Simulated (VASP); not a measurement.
Set up this calculation in VASP 6.6.1, as the native input.

* Task: single point
* Functional: LDA
* Potentials or basis: VASP PAW LDA potentials, release 64 (Sn_d, Te)
* Cutoff: 500 eV
* k mesh: 6 × 6 × 6
* Occupations: fermi-dirac, width 0.02 eV
* Spin: no spin polarisation
* Dipole correction: no
* Further INCAR settings: ALGO = Normal; EDIFF = 1e-06; NBANDS = 17

The structure of SnTe lies in POSCAR:

```
SnTe
1.0
    0.0000000000      3.5839840137      3.5839840137
    3.5839840137      0.0000000000      3.5839840137
    3.5839840137      3.5839840137      0.0000000000
Sn Te
1 1
Direct
    0.0000000000      0.0000000000      0.0000000000
    0.2500000000      0.2500000000      0.2500000000
```

The input as run:

INCAR

```
SYSTEM = SnTe
ALGO = Normal
EDIFF = 1E-6
ENCUT = 500
GGA = CA
GGA_COMPAT = .False.
ISIF = 2
ISMEAR = -1
LASPH = .True.
LCHARG = .False.
LREAL = .False.
LWAVE = .False.
NBANDS = 17
NELM = 120
PREC = Accurate
SIGMA = 0.02
```

KPOINTS

```
k-points
0
Gamma
  6 6 6
  0 0 0
```

Potentials or basis: VASP PAW LDA potentials, release 64 (Sn_d, Te).

Launch:

```bash
$ cat potpaw_LDA.64/Sn_d/POTCAR potpaw_LDA.64/Te/POTCAR > POTCAR
$ mpirun -np 1 vasp_std > vasp.out
```

It gave:

| Property | Result |
| --- | --- |
| Pressure | -1.7 GPa |
| Band gap on the k mesh | 0.14 eV (least direct gap 0.70 eV) |

Caveat: the structure was generated, so it needn't be the stable form of SnTe; semilocal functionals underestimate gaps, and a narrow one can read as zero; spin-orbit coupling is left out, which moves the levels of the heavy elements.

Wall time 22 s on 1 thread of Intel Xeon 8481C, with other jobs on the host, peak memory 0.2 GiB.
